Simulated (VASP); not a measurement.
# SiO2: single point with r2SCAN

Crystal: SiO2.

```xyz
12
Lattice="4.9834 0.0000 0.0000 0.0000 4.9834 0.0000 0.0000 0.0000 6.9195" Properties=species:S:1:pos:R:3 pbc="T T T"
Si    3.9970    3.9970    3.4598
Si    3.4781    1.5053    1.7299
Si    0.9864    0.9864    0.0000
Si    1.5053    3.4781    5.1897
O     1.3041    1.9511    5.6665
O     0.5406    3.7958    3.9366
O     3.6793    3.0323    2.2067
O     4.4428    1.1876    0.4768
O     3.7958    0.5406    2.9830
O     3.0323    3.6793    4.7129
O     1.1876    4.4428    6.4427
O     1.9511    1.3041    1.2531
```

```json
{
  "Program": "VASP 6.6.1",
  "Task": "single point",
  "Functional": "r2SCAN",
  "Potentials or basis": "VASP PAW PBE potentials, release 64 (Si, O)",
  "Cutoff": "660 eV",
  "k mesh": "4 × 4 × 4",
  "Occupations": "gaussian, width 0.05 eV",
  "Spin": "no spin polarisation"
}
```

```json
{
 "Pressure": "-0.1 GPa",
 "Largest force": "0.030 eV/Å",
 "Band gap on the k mesh": "6.35 eV"
}
```

Forces on the atoms (eV/Å):
```
Si   0.021  0.021  0.000
Si  -0.021  0.021  0.000
Si  -0.021 -0.021  0.000
Si   0.021 -0.021  0.000
O   -0.001  0.004  0.007
O   -0.004 -0.001  0.007
O    0.001 -0.004  0.007
O    0.004  0.001  0.007
O   -0.001 -0.004 -0.007
O   -0.004  0.001 -0.007
O    0.001  0.004 -0.007
O    0.004 -0.001 -0.007
```

Levels at points of the mesh, in eV from the valence-band top:
```
           k point  band 28  band 29  band 30  band 31  band 32  band 33  band 34  band 35  band 36  band 37
(0.00, 0.00, 0.00)    -1.27    -0.69    -0.31    -0.31     0.00     6.35     9.63     9.63    10.11    10.11
(0.50, 0.00, 0.00)    -1.02    -0.65    -0.65    -0.50    -0.50     8.46     8.46    10.04    10.04    10.63
(0.50, 0.50, 0.00)    -1.35    -0.60    -0.60    -0.54    -0.54     9.45     9.45     9.63     9.63    10.60
(0.00, 0.00, 0.50)    -0.84    -0.54    -0.54    -0.40    -0.40     7.63     7.63    10.33    10.33    10.58
(0.50, 0.00, 0.50)    -1.02    -0.94    -0.94    -0.18    -0.18     8.90     8.90     9.60     9.60    10.09
(0.50, 0.50, 0.50)    -1.36    -0.62    -0.62    -0.62    -0.62     9.98     9.98     9.98     9.98    10.62
```

Wall time 11 min on 1 thread of Oxide Virtual Turin-like Processor, on a shared host, peak memory 0.39 GiB.

Caveat: the PAW data sets were made with another functional, which shifts forces and pressure a little. r2SCAN opens gaps a little over a GGA but as a rule still falls short of measured ones.
